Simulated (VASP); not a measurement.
# Al3Cu (P1) in VASP: single point with r2SCAN

Aim: the single point of Al3Cu with r2SCAN.

All numbers are computed with VASP 6.6.1; they aren't measurements. Logs are shortened: lines on timing, memory, paths and dates and some standing lists are left out, and cuts for length are marked.

### Step 1. The cell of the first run

The typed cell holds 4 atoms: a = 2.756 Å, b = 2.828 Å, c = 7.588 Å, α = 89.81°, β = 89.50°, γ = 89.72°.

### Step 2. Single point, r2SCAN (atoms moved at random and the cell strained at random)

The input, POSCAR:

```
Al3Cu
1.0
    2.7556511709      0.0068593713      0.0121407218
    0.0068593713      2.8282971855      0.0047033599
    0.0328311123      0.0127188925      7.5882174053
Al Cu
3 1
Direct
   -0.0228853893     -0.0222252180      0.4968470408
    0.4830251217      0.4898903899      0.2382610015
    0.4760903076      0.5384974517      0.7670720734
    0.0095014776      0.0128975920      0.0065834851
```

The input, INCAR.step1:

```
SYSTEM = Al3Cu
ALGO = Normal
EDIFF = 1E-4
ENCUT = 520
GGA = PE
ISMEAR = 0
LASPH = .TRUE.
LCHARG = .FALSE.
LREAL = .FALSE.
LWAVE = .TRUE.
NBANDS = 18
NELM = 60
PREC = Accurate
SIGMA = 0.1
```

The input, INCAR.step2:

```
SYSTEM = Al3Cu
ALGO = Normal
EDIFF = 1E-6
ENCUT = 520
ISIF = 2
ISMEAR = 0
ISTART = 1
LASPH = .TRUE.
LCHARG = .FALSE.
LMIXTAU = .TRUE.
LREAL = .FALSE.
LWAVE = .FALSE.
METAGGA = R2SCAN
NBANDS = 18
NELM = 60
PREC = Accurate
SIGMA = 0.1
```

The input, KPOINTS:

```
k-points
0
G
  10 10 4
  0 0 0
```

Potentials or basis: VASP PAW PBE potentials, release 64 (Al, Cu).

Launch:

```
> cat potpaw_PBE.64/Al/POTCAR potpaw_PBE.64/Cu/POTCAR > POTCAR
> cp INCAR.step1 INCAR
> mpirun -np 1 vasp_std > vasp.out
> cp INCAR.step2 INCAR
> mpirun -np 1 vasp_std > vasp.out
```

OUTCAR:

```text
SYSTEM = Al3Cu
   EDIFF = 1E-6
   ENCUT = 520
   ISIF = 2
   ISMEAR = 0
   ISTART = 1
   LASPH = .TRUE.
   LREAL = .FALSE.
   METAGGA = R2SCAN
   NELM = 60
   PREC = Accurate

 ion  position               nearest neighbor table
   1  0.977  0.978  0.497-   3 2.76   2 2.77   3 2.77   2 2.77   2 2.79   2 2.80   3 2.93   3 2.95

   2  0.483  0.490  0.238-   4 2.59   4 2.64   4 2.64   4 2.71   1 2.77   1 2.77   1 2.79   1 2.80

   3  0.476  0.538  0.767-   4 2.59   4 2.67   4 2.71   1 2.76   1 2.77   4 2.77   1 2.93   1 2.95

   4  0.010  0.013  0.007-   2 2.59   3 2.59   2 2.64   2 2.64   3 2.67   2 2.71   3 2.71   3 2.77

  LATTYP: Found a triclinic cell.
 ALAT       =     2.7556864524
 B/A-ratio  =     2.7536874092
 C/A-ratio  =     1.0263538552
 COS(alpha) =     0.0033495449
 COS(beta)  =     0.0049217093
 COS(gamma) =     0.0087363115

  Lattice vectors:

 A1 = (  -2.7556511709,  -0.0068593713,  -0.0121407218)
 A2 = (  -0.0328311123,  -0.0127188925,  -7.5882174053)
 A3 = (  -0.0068593713,  -2.8282971855,  -0.0047033599)

Analysis of symmetry for initial positions (statically):
=====================================================================
 Subroutine PRICEL returns:
 Original cell was already a primitive cell.

 Routine SETGRP: Setting up the symmetry group for a
 triclinic supercell.

 Subroutine GETGRP returns: Found  1 space group operations
 (whereof  1 operations were pure point group operations)
 out of a pool of  2 trial point group operations.

The static configuration has the point symmetry C_1 .

Analysis of symmetry for dynamics (positions and initial velocities):
=====================================================================
 Subroutine PRICEL returns:
 Original cell was already a primitive cell.

 Routine SETGRP: Setting up the symmetry group for a
 triclinic supercell.

 Subroutine GETGRP returns: Found  1 space group operations
 (whereof  1 operations were pure point group operations)
 out of a pool of  2 trial point group operations.

The dynamic configuration has the point symmetry C_1 .

 Subroutine INISYM returns: Found  1 space group operations
 (whereof  1 operations are pure point group operations),
 and found     1 'primitive' translations

----------------------------------------------------------------------------------------

                                     Primitive cell

  volume of cell :      59.1394

  direct lattice vectors                    reciprocal lattice vectors
     2.755651171  0.006859371  0.012140722     0.362899729 -0.000877520 -0.001568648
     0.006859371  2.828297185  0.004703360    -0.000877520  0.353572741 -0.000588840
     0.032831112  0.012718893  7.588217405    -0.000580075 -0.000217749  0.131786131

  length of vectors
     2.755686452  2.828309414  7.588299088     0.362904180  0.353574320  0.131787588

  position of ions in fractional coordinates (direct lattice)
     0.977114611  0.977774782  0.496847041
     0.483025122  0.489890390  0.238261001
     0.476090308  0.538497452  0.767072073
     0.009501478  0.012897592  0.006583485

  ion indices of the primitive-cell ions
   primitive index   ion index
                 1           1
                 2           2
                 3           3
                 4           4

----------------------------------------------------------------------------------------

 KPOINTS: k-points

Automatic generation of k-mesh.
 Grid dimensions read from file:
 generate k-points for:   10   10    4

 Generating k-lattice:

  Cartesian coordinates                     Fractional coordinates (reciprocal lattice)
     0.036289973 -0.000087752 -0.000156865     0.100000000 -0.000000000  0.000000000
    -0.000087752  0.035357274 -0.000058884    -0.000000000  0.100000000 -0.000000000
    -0.000145019 -0.000054437  0.032946533     0.000000000  0.000000000  0.250000000

  Length of vectors
     0.036290418  0.035357432  0.032946897

  Shift w.r.t. Gamma in fractional coordinates (k-lattice)
     0.000000000  0.000000000  0.000000000

 Subroutine IBZKPT returns following result:
 ===========================================

 Found    204 irreducible k-points:

 Following reciprocal coordinates:
            Coordinates               Weight
  0.000000  0.000000  0.000000      1.000000
  0.100000  0.000000 -0.000000      2.000000
  0.200000  0.000000 -0.000000      2.000000
  0.300000 -0.000000  0.000000      2.000000
  0.400000  0.000000  0.000000      2.000000
  0.500000  0.000000  0.000000      1.000000
[... 16 lines left out ...]
 -0.400000  0.200000 -0.000000      2.000000
 -0.300000  0.200000 -0.000000      2.000000
 [... further k-points ...]
   k-points           NKPTS =    204   k-points in BZ     NKDIM =    204   number of bands    NBANDS=     18
   number of dos      NEDOS =    301   number of ions     NIONS =      4
   total plane-waves  NPLWV =  26880
   dimension x,y,z NGX =    20 NGY =   24 NGZ =   56
   dimension x,y,z NGXF=    40 NGYF=   48 NGZF=  112
   ions per type =               3   1
   NGX,Y,Z   is equivalent  to a cutoff of  12.07, 14.11, 12.27 a.u.
   NGXF,Y,Z  is equivalent  to a cutoff of  24.13, 28.21, 24.54 a.u.
 SYSTEM =  Al3Cu
   PREC   = accura    normal or accurate (medium, high low for compatibility)
   ISTART =      1    job   : 0-new  1-cont  2-samecut
   ICHARG =      0    charge: 1-file 2-atom 10-const
   ISPIN  =      1    spin polarized calculation?
   LNONCOLLINEAR =      F non collinear calculations
   LSORBIT =      F    spin-orbit coupling
   LASPH  =      T    aspherical Exc in radial PAW
   ENCUT  =  520.0 eV  38.22 Ry    6.18 a.u.   5.12  5.26 14.11*2*pi/ulx,y,z
   NELM   =     60;   NELMIN=  2; NELMDL=  0     # of ELM steps
   EDIFF  = 0.1E-05   stopping-criterion for ELM
   LREAL  =      F    real-space projection
   EDIFFG = 0.1E-04   stopping-criterion for IOM
   NSW    =      0    number of steps for IOM
   IBRION =     -1    ionic relax: 0-MD 1-quasi-New 2-CG
   NFREE  =      0    steps in history (QN), initial steepest desc. (CG)
   ISIF   =      2    stress and relaxation
   ISYM   =      2    0-nonsym 1-usesym 2-fastsym
   POTIM  = 0.5000    time-step for ionic-motion
   TEBEG  =    0.0;   TEEND  =   0.0 temperature during run
   PSTRESS=    0.0 pullay stress
   NELECT =      20.0000    total number of electrons
   NUPDOWN=      -1.0000    fix difference up-down
   EMIN   =  10.00;   EMAX   =-10.00  energy-range for DOS
   EFERMI =   0.00;   METHOD = LEGACY
   ISMEAR =     0;   SIGMA  =   0.10  broadening in eV -4-tet -1-fermi 0-gaus
   EFERMI_NEDOS =   21; number of points for ismear=-14 and -15
   IALGO  =     38    algorithm
   IMIX   =      4    mixing-type and parameters
     AMIX     =   0.40;   BMIX     =  1.00
     AMIX_MAG =   1.60;   BMIX_MAG =  1.00
  volume/ion in A,a.u.               =      14.78        99.77
  Fermi-wavevector in a.u.,A,eV,Ry     =   1.140580  2.155384 17.700136  1.300923
  Thomas-Fermi vector in A             =   2.277282
   LORBIT       =      0    0 simple, 1 ext, 2 COOP (PROOUT), +10 PAW based schemes
   METAGGA = R2SCAN    functional components
   LHFCALC =     F    Hartree Fock is set to
   AEXX    =    0.0000 exact exchange contribution
   IVDW    =     0    specifies the selected vdW correction
   LEPSILON=     F    determine dielectric tensor
   LRPA    =     F    only Hartree local field effects (RPA)
 non-spin polarized calculation
 Gauss-broadening in eV      SIGMA  =   0.10
  energy-cutoff  :      520.00
  volume of cell :       59.14
 maximum number of plane-waves:      1616
   NGX = 11   NGY = 11   NGZ = 29

 number of electron      20.0000011 magnetization

 Free energy of the ion-electron system (eV)
  ---------------------------------------------------
  ext. energy  EPLUGINS =         0.00000000
  ---------------------------------------------------
  free energy    TOTEN  =       -31.32601477 eV

  energy without entropy =      -31.31865167  energy(sigma->0) =      -31.32233322

 E-fermi :   8.3474     XC(G=0): -11.6366

 val. band max:        8.3467371098   @ k =  -0.2000   0.2000  -0.0000
 cond. band min:       8.3503929698   @ k =   0.5000   0.2000   0.5000
 fundamental gap:      0.0036558600
 Fermi energy:         8.3473736299

 k-point     1 :       0.0000    0.0000    0.0000
  band No.  band energies     occupation
      1      -3.5570      2.00000
      2      -1.0094      2.00000
      3      -0.3867      2.00000
      4       3.9761      2.00000
      5       4.0230      2.00000
      6       4.8367      2.00000
[... 10 lines left out ...]
     17      18.1624      0.00000
     18      18.7403      0.00000

 k-point     2 :       0.1000    0.0000   -0.0000
  band No.  band energies     occupation
      1      -3.3497      2.00000
      2      -0.8174      2.00000
      3      -0.1778      2.00000
      4       4.0255      2.00000
      5       4.0708      2.00000
      6       4.7638      2.00000
[... 10 lines left out ...]
     17      17.9780      0.00000
     18      18.4222      0.00000

 k-point     3 :       0.2000    0.0000   -0.0000
  band No.  band energies     occupation
      1      -2.7306      2.00000
      2      -0.2477      2.00000
      3       0.4417      2.00000
      4       4.1159      2.00000
      5       4.2175      2.00000
      6       4.4937      2.00000
[... 10 lines left out ...]
     17      18.5558      0.00000
     18      18.6992      0.00000

 k-point     4 :       0.3000   -0.0000    0.0000
  band No.  band energies     occupation
      1      -1.7092      2.00000
      2       0.6737      2.00000
      3       1.4437      2.00000
      4       4.1777      2.00000
      5       4.2365      2.00000
      6       4.3242      2.00000
[... 375 lines left out ...]
      4       3.8968      2.00000
      5       3.9391      2.00000
      6       4.4107      2.00000
[... 10 lines left out ...]
     17      14.8383      0.00000
     18      15.8154      0.00000

 k-point    23 :      -0.4000    0.2000   -0.0000
  band No.  band energies     occupation
      1       0.4579      2.00000
      2       2.4387      2.00000
      3       3.2899      2.00000
      4       3.7649      2.00000
      5       4.0970      2.00000
      6       4.5468      2.00000
[... 10 lines left out ...]
     17      15.4975      0.00000
     18      15.7012      0.00000

 k-point    24 :      -0.3000    0.2000   -0.0000
  band No.  band energies     occupation
      1      -0.9311      2.00000
      2       1.3528      2.00000
      3       2.1684      2.00000
      4       4.3073      2.00000
      5       4.3545      2.00000
      6       4.4553      2.00000
[... 10 lines left out ...]
     17      17.0220      0.00000
     18      18.0829      0.00000

 [... further k-points ...]

------------------------ aborting loop because EDIFF is reached ----------------------------------------

  FORCE on cell =-STRESS in cart. coord.  units (eV):
  Direction    XX          YY          ZZ          XY          YZ          ZX
  --------------------------------------------------------------------------------------
  -------------------------------------------------------------------------------------
  Total       -0.3320376     -1.4878461      0.2491199     -0.1793174     -0.0188795     -0.1774323
  in kB       -8.9954092    -40.3080354      6.7490413     -4.8579844     -0.5114739     -4.8069131
  external PRESSURE =     -14.1848011 kB  Pullay stress =       0.0000000 kB

 VOLUME and BASIS-vectors are now :
 -----------------------------------------------------------------------------
  energy-cutoff  :      520.00
  volume of cell :       59.14
      direct lattice vectors                 reciprocal lattice vectors
     2.755651171  0.006859371  0.012140722     0.362899729 -0.000877520 -0.001568648
     0.006859371  2.828297185  0.004703360    -0.000877520  0.353572741 -0.000588840
     0.032831112  0.012718893  7.588217405    -0.000580075 -0.000217749  0.131786131

 POSITION                                       TOTAL-FORCE (eV/Angst)
 -----------------------------------------------------------------------------------
      2.71561      2.77846      3.78665        -0.024023      0.188510      0.241792
      1.34223      1.39190      1.81614         0.082961      0.056479     -0.722185
      1.34082      1.53605      5.82902         0.123983     -0.280195      0.621454
      0.02649      0.03663      0.05013        -0.182921      0.035206     -0.141061
 -----------------------------------------------------------------------------------
    total drift:                                0.008890     -0.002185      0.003757

  FREE ENERGIE OF THE ION-ELECTRON SYSTEM (eV)
  ---------------------------------------------------
  free  energy   TOTEN  =       -31.3260147658 eV

  energy  without entropy=      -31.3186516659  energy(sigma->0) =      -31.32233322
```

Wall time 8.1 min (1 thread of Intel Xeon Platinum 8375C at 2.90GHz (Ice Lake), shared host); peak memory 0.32 GiB.

What came out:

* Free energy: -31.3260 eV
* Pressure: -1.4 GPa
* Largest force: 0.729 eV/Å
* Band gap on the k mesh: zero (bands 10 and 11 overlap by 6.28 eV)

Forces in eV/Å, atoms in the order of the input:
```
Al  -0.024  0.189  0.242
Al   0.083  0.056 -0.722
Al   0.124 -0.280  0.621
Cu  -0.183  0.035 -0.141
```

Caveat: the cell differs from its parent crystal (atoms moved at random and the cell strained at random); the PAW data sets were made with another functional, which shifts forces and pressure a little.
